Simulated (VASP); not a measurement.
# BN (Imm2) in VASP: further runs

The runs below take BN through single point, with r2SCAN.

Program: VASP 6.6.1. These are calculated values, not measurements. Logs are shortened: lines on timing, memory, paths and dates and some standing lists are left out, and cuts for length are marked.

### 1 The cell of the first run

The structure is orthorhombic, space group Imm2 (No. 44). Conventional cell: a = 2.558 Å, b = 2.570 Å, c = 3.626 Å, α = 90.00°, β = 90.00°, γ = 90.00°. Within 2.1 Å of B (site symmetry mm2) lie 4 N at 1.57 Å. N (site symmetry mm2) has 4 B at 1.57 Å within 2.1 Å.

### 2 Single point, r2SCAN (strain +0.0050 x Voigt [0, 0, 0, 0, 1, 0])

The input, POSCAR:

```
BN
1.0
    0.0045325025      1.8130010000      1.8130010000
    1.8175335025      0.0000000000      1.8175335025
    1.8130010000      1.8130010000      0.0045325025
B N
1 1
Direct
    0.0000000000      0.0000000000      0.0000000000
    0.7500000000      0.7500000000      0.7500000000
```

The input, INCAR.step1:

```
  PREC = Accurate
  ENCUT = 1460
  ISMEAR = 0
  SIGMA = 0.05
  LREAL = False
  LASPH = True
  NELM = 120
  NBANDS = 11
  GGA = PE
  ALGO = Normal
  EDIFF = 1E-5
  LWAVE = True
  LCHARG = False
  GGA_COMPAT = False
```

The input, INCAR.step2:

```
  PREC = Accurate
  ENCUT = 1460
  EDIFF = 1E-6
  ISMEAR = 0
  SIGMA = 0.05
  LREAL = False
  LASPH = True
  NELM = 120
  ALGO = Normal
  ISIF = 2
  LWAVE = False
  LCHARG = True
  METAGGA = R2SCAN
  LMIXTAU = True
  LELF = True
  LVHAR = True
  NBANDS = 11
  ISTART = 1
  GGA_COMPAT = False
```

The input, KPOINTS:

```
regular mesh
0
Gamma
  12 12 12
```

Potentials or basis: VASP PAW PBE potentials, release 64 (B_h, N_h).

Launch:

```
$ cat potpaw_PBE.64/B_h/POTCAR potpaw_PBE.64/N_h/POTCAR > POTCAR
$ cp INCAR.step1 INCAR
$ mpirun -np 1 vasp_std > vasp.out
$ cp INCAR.step2 INCAR
$ mpirun -np 1 vasp_std > vasp.out
```

OUTCAR:

```text
PREC = Accurate
   ENCUT = 1460
   EDIFF = 1E-6
   ISMEAR = 0
   LREAL = False
   LASPH = True
   NELM = 120
   ISIF = 2
   METAGGA = R2SCAN
   ISTART = 1

 ion  position               nearest neighbor table
   1  0.000  0.000  0.000-
   2  0.750  0.750  0.750-

  LATTYP: Found a body centered orthorhombic cell.
 ALAT       =     2.5575606763
 B/A-ratio  =     1.0050125313
 C/A-ratio  =     1.4177579573

  Lattice vectors:

 A1 = (   0.0045325025,  -1.8130010000,   1.8130010000)
 A2 = (  -0.0045325025,  -1.8130010000,  -1.8130010000)
 A3 = (   1.8130010000,   1.8130010000,   0.0045325025)

Analysis of symmetry for initial positions (statically):
=====================================================================
 Subroutine PRICEL returns:
 Original cell was already a primitive cell.

 Routine SETGRP: Setting up the symmetry group for a
 body centered orthorhombic supercell.

 Subroutine GETGRP returns: Found  4 space group operations
 (whereof  4 operations were pure point group operations)
 out of a pool of  8 trial point group operations.

The static configuration has the point symmetry C_2v.

Analysis of symmetry for dynamics (positions and initial velocities):
=====================================================================
 Subroutine PRICEL returns:
 Original cell was already a primitive cell.

 Routine SETGRP: Setting up the symmetry group for a
 body centered orthorhombic supercell.

 Subroutine GETGRP returns: Found  4 space group operations
 (whereof  4 operations were pure point group operations)
 out of a pool of  8 trial point group operations.

The dynamic configuration has the point symmetry C_2v.

 Subroutine INISYM returns: Found  4 space group operations
 (whereof  4 operations are pure point group operations),
 and found     1 'primitive' translations

----------------------------------------------------------------------------------------

                                     Primitive cell

  volume of cell :      11.9185

  direct lattice vectors                    reciprocal lattice vectors
     0.004532502  1.813001000  1.813001000    -0.276477031  0.275785838  0.276477031
     1.817533502  0.000000000  1.817533502     0.275098093 -0.275785838  0.275098093
     1.813001000  1.813001000  0.004532502     0.276477031  0.275785838 -0.276477031

  length of vectors
     2.563974609  2.570380529  2.563974609     0.478473537  0.476881274  0.478473537

  position of ions in fractional coordinates (direct lattice)
     0.000000000  0.000000000  0.000000000
     0.750000000  0.750000000  0.750000000

  ion indices of the primitive-cell ions
   primitive index   ion index
                 1           1
                 2           2

----------------------------------------------------------------------------------------

 KPOINTS: regular mesh

Automatic generation of k-mesh.
 Grid dimensions read from file:
 generate k-points for:   12   12   12

 Generating k-lattice:

  Cartesian coordinates                     Fractional coordinates (reciprocal lattice)
    -0.023039753  0.022982153  0.023039753     0.083333333  0.000000000  0.000000000
     0.022924841 -0.022982153  0.022924841     0.000000000  0.083333333 -0.000000000
     0.023039753  0.022982153 -0.023039753     0.000000000  0.000000000  0.083333333

  Length of vectors
     0.039872795  0.039740106  0.039872795

  Shift w.r.t. Gamma in fractional coordinates (k-lattice)
     0.000000000  0.000000000  0.000000000

 Subroutine IBZKPT returns following result:
 ===========================================

 Found    280 irreducible k-points:

 Following reciprocal coordinates:
            Coordinates               Weight
  0.000000  0.000000  0.000000      1.000000
  0.083333  0.000000 -0.000000      4.000000
  0.166667  0.000000 -0.000000      4.000000
  0.250000  0.000000 -0.000000      4.000000
  0.333333  0.000000 -0.000000      4.000000
  0.416667  0.000000  0.000000      4.000000
[... 16 lines left out ...]
  0.250000  0.166667 -0.000000      8.000000
  0.333333  0.166667 -0.000000      8.000000
 [... further k-points ...]
   k-points           NKPTS =    280   k-points in BZ     NKDIM =    280   number of bands    NBANDS=     11
   number of dos      NEDOS =    301   number of ions     NIONS =      2
   total plane-waves  NPLWV =  32768
   dimension x,y,z NGX =    32 NGY =   32 NGZ =   32
   dimension x,y,z NGXF=    64 NGYF=   64 NGZF=   64
   ions per type =               1   1
   NGX,Y,Z   is equivalent  to a cutoff of  20.75, 20.70, 20.75 a.u.
   NGXF,Y,Z  is equivalent  to a cutoff of  41.50, 41.39, 41.50 a.u.
 SYSTEM =  unknown system
   PREC   = accura    normal or accurate (medium, high low for compatibility)
   ISTART =      1    job   : 0-new  1-cont  2-samecut
   ICHARG =      0    charge: 1-file 2-atom 10-const
   ISPIN  =      1    spin polarized calculation?
   LNONCOLLINEAR =      F non collinear calculations
   LSORBIT =      F    spin-orbit coupling
   LASPH  =      T    aspherical Exc in radial PAW
   ENCUT  = 1460.0 eV 107.31 Ry   10.36 a.u.   7.99  8.01  7.99*2*pi/ulx,y,z
   NELM   =    120;   NELMIN=  2; NELMDL=  0     # of ELM steps
   EDIFF  = 0.1E-05   stopping-criterion for ELM
   LREAL  =      F    real-space projection
   EDIFFG = 0.1E-04   stopping-criterion for IOM
   NSW    =      0    number of steps for IOM
   IBRION =     -1    ionic relax: 0-MD 1-quasi-New 2-CG
   NFREE  =      0    steps in history (QN), initial steepest desc. (CG)
   ISIF   =      2    stress and relaxation
   ISYM   =      2    0-nonsym 1-usesym 2-fastsym
   POTIM  = 0.5000    time-step for ionic-motion
   TEBEG  =    0.0;   TEEND  =   0.0 temperature during run
   PSTRESS=    0.0 pullay stress
   NELECT =       8.0000    total number of electrons
   NUPDOWN=      -1.0000    fix difference up-down
   EMIN   =  10.00;   EMAX   =-10.00  energy-range for DOS
   EFERMI =   0.00;   METHOD = LEGACY
   ISMEAR =     0;   SIGMA  =   0.05  broadening in eV -4-tet -1-fermi 0-gaus
   EFERMI_NEDOS =   21; number of points for ismear=-14 and -15
   IALGO  =     38    algorithm
   IMIX   =      4    mixing-type and parameters
     AMIX     =   0.40;   BMIX     =  1.00
     AMIX_MAG =   1.60;   BMIX_MAG =  1.00
  volume/ion in A,a.u.               =       5.96        40.21
  Fermi-wavevector in a.u.,A,eV,Ry     =   1.433390  2.708714 27.954622  2.054607
  Thomas-Fermi vector in A             =   2.552913
   LORBIT       =      0    0 simple, 1 ext, 2 COOP (PROOUT), +10 PAW based schemes
   METAGGA = R2SCAN    functional components
   LHFCALC =     F    Hartree Fock is set to
   AEXX    =    0.0000 exact exchange contribution
   IVDW    =     0    specifies the selected vdW correction
   LEPSILON=     F    determine dielectric tensor
   LRPA    =     F    only Hartree local field effects (RPA)
 non-spin polarized calculation
 Gauss-broadening in eV      SIGMA  =   0.05
  energy-cutoff  :     1460.00
  volume of cell :       11.92
 maximum number of plane-waves:      1532
   NGX = 15   NGY = 17   NGZ = 15

 number of electron       8.0000000 magnetization

 Free energy of the ion-electron system (eV)
  ---------------------------------------------------
  ext. energy  EPLUGINS =         0.00000000
  ---------------------------------------------------
  free energy    TOTEN  =       -19.20077963 eV

  energy without entropy =      -19.20077963  energy(sigma->0) =      -19.20077963

 E-fermi :   9.0389     XC(G=0): -13.7073

 val. band max:        8.8065293881   @ k =   0.0000   0.0000   0.0000
 cond. band min:      13.7753406019   @ k =   0.5000   0.0000   0.5000
 fundamental gap:      4.9688112138
 Fermi energy:         9.0389464576

 k-point     1 :       0.0000    0.0000    0.0000
  band No.  band energies     occupation
      1     -12.3813      2.00000
      2       8.7870      2.00000
      3       8.7964      2.00000
      4       8.8065      2.00000
      5      18.2327      0.00000
      6      18.2927      0.00000
      7      18.3689      0.00000
      8      19.7109      0.00000
      9      34.7569      0.00000
     10      37.3877      0.00000
     11      37.3885      0.00000

 k-point     2 :       0.0833    0.0000   -0.0000
  band No.  band energies     occupation
      1     -12.2071      2.00000
      2       7.8642      2.00000
      3       8.6019      2.00000
      4       8.6134      2.00000
      5      18.4843      0.00000
      6      18.5202      0.00000
      7      18.6281      0.00000
      8      20.3400      0.00000
      9      34.5779      0.00000
     10      35.2728      0.00000
     11      35.3187      0.00000

 k-point     3 :       0.1667    0.0000   -0.0000
  band No.  band energies     occupation
      1     -11.6915      2.00000
      2       5.6940      2.00000
      3       8.1503      2.00000
      4       8.1580      2.00000
      5      18.7449      0.00000
      6      19.1887      0.00000
      7      19.2802      0.00000
      8      21.7913      0.00000
      9      33.6635      0.00000
     10      33.7292      0.00000
     11      34.0422      0.00000

 k-point     4 :       0.2500    0.0000   -0.0000
  band No.  band energies     occupation
      1     -10.8610      2.00000
      2       3.1416      2.00000
      3       7.6272      2.00000
      4       7.6298      2.00000
      5      18.9944      0.00000
      6      19.8237      0.00000
      7      19.9075      0.00000
      8      23.2471      0.00000
      9      33.2587      0.00000
     10      33.3413      0.00000
     11      33.4732      0.00000
[... 239 lines left out ...]
 k-point    22 :       0.1667    0.1667   -0.0000
  band No.  band energies     occupation
      1     -11.4664      2.00000
      2       6.6112      2.00000
      3       7.0087      2.00000
      4       7.0089      2.00000
      5      17.1923      0.00000
      6      20.8774      0.00000
      7      20.8982      0.00000
      8      21.3647      0.00000
      9      28.9967      0.00000
     10      36.4606      0.00000
     11      38.7028      0.00000

 k-point    23 :       0.2500    0.1667   -0.0000
  band No.  band energies     occupation
      1     -10.8543      2.00000
      2       4.7482      2.00000
      3       6.3867      2.00000
      4       6.7549      2.00000
      5      17.1136      0.00000
      6      21.2856      0.00000
      7      21.8736      0.00000
      8      22.0672      0.00000
      9      28.5152      0.00000
     10      36.7479      0.00000
     11      38.1370      0.00000

 k-point    24 :       0.3333    0.1667   -0.0000
  band No.  band energies     occupation
      1      -9.9555      2.00000
      2       2.4894      2.00000
      3       5.9461      2.00000
      4       6.2258      2.00000
      5      17.5142      0.00000
      6      21.7216      0.00000
      7      22.4028      0.00000
      8      22.4735      0.00000
      9      29.3420      0.00000
     10      36.5635      0.00000
     11      38.0083      0.00000

 [... further k-points ...]
[... 5 lines left out ...]
  --------------------------------------------------------------------------------------
  -------------------------------------------------------------------------------------
  Total       -0.4154095     -0.4163886     -0.4154095      0.0000000      0.0000000     -0.1681792
  in kB      -55.8425903    -55.9742144    -55.8425903      0.0000000      0.0000000    -22.6079700
  external PRESSURE =     -55.8864650 kB  Pullay stress =       0.0000000 kB

 VOLUME and BASIS-vectors are now :
 -----------------------------------------------------------------------------
  energy-cutoff  :     1460.00
  volume of cell :       11.92
      direct lattice vectors                 reciprocal lattice vectors
     0.004532502  1.813001000  1.813001000    -0.276477031  0.275785838  0.276477031
     1.817533502  0.000000000  1.817533502     0.275098093 -0.275785838  0.275098093
     1.813001000  1.813001000  0.004532502     0.276477031  0.275785838 -0.276477031

 POSITION                                       TOTAL-FORCE (eV/Angst)
 -----------------------------------------------------------------------------------
      0.00000      0.00000      0.00000        -0.000000     -0.000817     -0.000000
      2.72630      2.71950      2.72630         0.000000      0.000817      0.000000
 -----------------------------------------------------------------------------------
    total drift:                                0.000000     -0.000070      0.000000

  FREE ENERGIE OF THE ION-ELECTRON SYSTEM (eV)
  ---------------------------------------------------
  free  energy   TOTEN  =       -19.2007796330 eV

  energy  without entropy=      -19.2007796330  energy(sigma->0) =      -19.20077963
```

Wall time 4 min (1 thread of Intel Xeon Platinum 8375C at 2.90GHz (Ice Lake), shared host); peak memory 0.3 GiB.

What came out:

| Property | Result |
| --- | --- |
| Free energy | -19.2008 eV |
| Pressure | -5.6 GPa |
| Band gap on the k mesh | 4.97 eV (least direct gap 9.43 eV) |

Levels at points of the mesh, in eV from the valence-band top:
```csv
k point,band 2,band 3,band 4,band 5,band 6,band 7
"(0.00, 0.00, 0.00)",-0.02,-0.01,0.00,9.43,9.49,9.56
"(0.50, 0.00, 0.00)",-10.99,-2.03,-2.02,10.60,11.37,11.45
"(0.00, 0.50, 0.00)",-11.00,-1.99,-1.98,10.69,11.41,11.48
"(0.50, 0.50, 0.00)",-9.26,-5.05,-5.05,4.97,9.75,19.12
"(0.50, 0.00, 0.50)",-9.26,-5.10,-5.00,4.97,9.75,19.12
```

Caveat: the cell differs from its parent crystal (strain +0.0050 x Voigt [0, 0, 0, 0, 1, 0]); the cell stands under tension; the PAW data sets were made with another functional, which shifts forces and pressure a little. A k mesh can miss the band edges.

### 3 Single point, r2SCAN (strain -0.0400 x Voigt [0, 0, 0, 0, 1, 0])

The input, POSCAR:

```
BN
1.0
   -0.0362600200      1.8130010000      1.8130010000
    1.7767409800      0.0000000000      1.7767409800
    1.8130010000      1.8130010000     -0.0362600200
B N
1 1
Direct
    0.0000000000      0.0000000000      0.0000000000
    0.7500000000      0.7500000000      0.7500000000
```

The input, INCAR.step1:

```
SYSTEM = BN
  ALGO = Normal
  EDIFF = 1E-5
  ENCUT = 1460
  GGA = PE
  GGA_COMPAT = .FALSE.
  ISMEAR = 0
  LASPH = .TRUE.
  LCHARG = .FALSE.
  LREAL = .FALSE.
  LWAVE = .TRUE.
  NBANDS = 11
  NELM = 120
  PREC = Accurate
  SIGMA = 0.05
```

The input, INCAR.step2:

```
SYSTEM = BN
  ALGO = Normal
  EDIFF = 1E-6
  ENCUT = 1460
  GGA_COMPAT = .FALSE.
  ISIF = 2
  ISMEAR = 0
  ISTART = 1
  LASPH = .TRUE.
  LCHARG = .FALSE.
  LMIXTAU = .TRUE.
  LREAL = .FALSE.
  LWAVE = .FALSE.
  METAGGA = R2SCAN
  NBANDS = 11
  NELM = 120
  PREC = Accurate
  SIGMA = 0.05
```

The input, KPOINTS:

```
k-points
0
G
  12 12 12
  0 0 0
```

Potentials or basis: VASP PAW PBE potentials, release 64 (B_h, N_h).

Launch:

```
$ cat potpaw_PBE.64/B_h/POTCAR potpaw_PBE.64/N_h/POTCAR > POTCAR
$ cp INCAR.step1 INCAR
$ mpirun -np 1 vasp_std > vasp.out
$ cp INCAR.step2 INCAR
$ mpirun -np 1 vasp_std > vasp.out
```

It took 8 min on 1 thread of AMD EPYC 7R13 (Zen 3), shared host; peak memory 0.27 GiB.

Results (log left out):

| Quantity | Value |
| --- | --- |
| Free energy | -19.1744 eV |
| Pressure | -4.9 GPa |
| Largest force | 0.008 eV/Å |
| Band gap on the k mesh | 4.80 eV (least direct gap 8.89 eV) |

Forces in eV/Å, atoms in the order of the input:
```
B    0.000  0.008  0.000
N    0.000 -0.008  0.000
```

Stress tensor (GPa, compression positive):
```
-4.58  0.00 18.12
 0.00 -5.42  0.00
18.12  0.00 -4.58
```

Levels at points of the mesh, in eV from the valence-band top:
```tsv
k point	band 1	band 2	band 3	band 4	band 5	band 6	band 7	band 8	band 9
(0.00, 0.00, 0.00)	-21.27	-0.16	-0.10	0.00	8.89	9.03	9.98	11.24	25.88
(0.50, 0.00, 0.00)	-17.19	-11.12	-1.93	-1.90	10.66	11.50	11.82	16.18	24.72
(0.00, 0.50, 0.00)	-16.84	-11.03	-2.27	-2.19	10.11	10.92	11.58	16.28	24.52
(0.50, 0.50, 0.00)	-15.61	-9.34	-5.12	-5.12	4.90	9.68	18.88	19.00	22.14
(0.50, 0.00, 0.50)	-15.63	-9.34	-5.49	-4.74	4.80	9.83	19.03	19.10	21.93
```

Caveat: the cell differs from its parent crystal (strain -0.0400 x Voigt [0, 0, 0, 0, 1, 0]); the cell stands under tension; the PAW data sets were made with another functional, which shifts forces and pressure a little. A k mesh can miss the band edges.

### 4 Single point, r2SCAN (strain +0.0100 x Voigt [0, 0, 0, 0, 1, 0])

The input, POSCAR:

```
BN
1.0
    0.0090650050      1.8130010000      1.8130010000
    1.8220660050      0.0000000000      1.8220660050
    1.8130010000      1.8130010000      0.0090650050
B N
1 1
Direct
    0.0000000000      0.0000000000      0.0000000000
    0.7500000000      0.7500000000      0.7500000000
```

The input, INCAR.step1:

```
PREC = Accurate
ENCUT = 1460
ISMEAR = 0
SIGMA = 0.05
LREAL = F
LASPH = T
NELM = 120
NBANDS = 11
GGA = PE
ALGO = Normal
EDIFF = 1E-5
LWAVE = T
LCHARG = F
GGA_COMPAT = F
```

The input, INCAR.step2:

```
PREC = Accurate
ENCUT = 1460
EDIFF = 1E-6
ISMEAR = 0
SIGMA = 0.05
LREAL = F
LASPH = T
NELM = 120
ALGO = Normal
ISIF = 2
LWAVE = F
LCHARG = T
METAGGA = R2SCAN
LMIXTAU = T
LELF = T
LVHAR = T
NBANDS = 11
ISTART = 1
GGA_COMPAT = F
```

The input, KPOINTS:

```
Automatic mesh
0
Gamma
  12 12 12
```

Launch:

```
$ cat potpaw_PBE.64/B_h/POTCAR potpaw_PBE.64/N_h/POTCAR > POTCAR
$ cp INCAR.step1 INCAR
$ mpirun -np 1 vasp_std > vasp.out
$ cp INCAR.step2 INCAR
$ mpirun -np 1 vasp_std > vasp.out
```

It took 8.6 min on 1 thread of AMD EPYC 7R43 (Zen 3), shared host; peak memory 0.26 GiB.

The run converged. Its results:

```yaml
Free_energy: -19.1995 eV
Pressure: -5.6 GPa
Band_gap_on_the_k_mesh: 4.95 eV (least direct gap 9.35 eV)
```

Stress tensor (GPa, compression positive):
```
-5.54  0.00 -4.52
 0.00 -5.59  0.00
-4.52  0.00 -5.54
```

Levels at points of the mesh, in eV from the valence-band top:
```
           k point  band 2  band 3  band 4  band 5  band 6  band 7
(0.00, 0.00, 0.00)   -0.04   -0.02    0.00    9.35    9.45    9.62
(0.50, 0.00, 0.00)  -11.00   -2.06   -2.04   10.54   11.31   11.46
(0.00, 0.50, 0.00)  -11.02   -1.98   -1.97   10.72   11.39   11.53
(0.50, 0.50, 0.00)   -9.27   -5.06   -5.06    4.96    9.74   19.10
(0.50, 0.00, 0.50)   -9.27   -5.15   -4.97    4.95    9.75   19.11
```

Caveat: the cell differs from its parent crystal (strain +0.0100 x Voigt [0, 0, 0, 0, 1, 0]); the cell stands under tension; the PAW data sets were made with another functional, which shifts forces and pressure a little.

### 5 Summary

```csv
cell,gap on the mesh (eV),pressure (GPa)
"a = 2.564, b = 2.570 Å, angles 59.9, 59.8, 59.9°, 2 atoms",4.97,-5.6
"a = 2.564, b = 2.513 Å, angles 60.7, 61.3, 60.7°, 2 atoms",4.80,-4.9
"a = 2.564, b = 2.577 Å, angles 59.8, 59.7, 59.8°, 2 atoms",4.95,-5.6
```

Alike in all rows: task single point; level r2SCAN; potentials or basis VASP PAW PBE potentials, release 64 (B_h, N_h); no spin polarisation; k mesh 12 × 12 × 12; cutoff (eV) 1460; smearing gaussian 0.05 eV.

Caveats: the cell stands under tension; the PAW data sets were made with another functional, which shifts forces and pressure a little.

Total energies depend on the potentials used, so only differences within one code and one set of settings carry meaning.
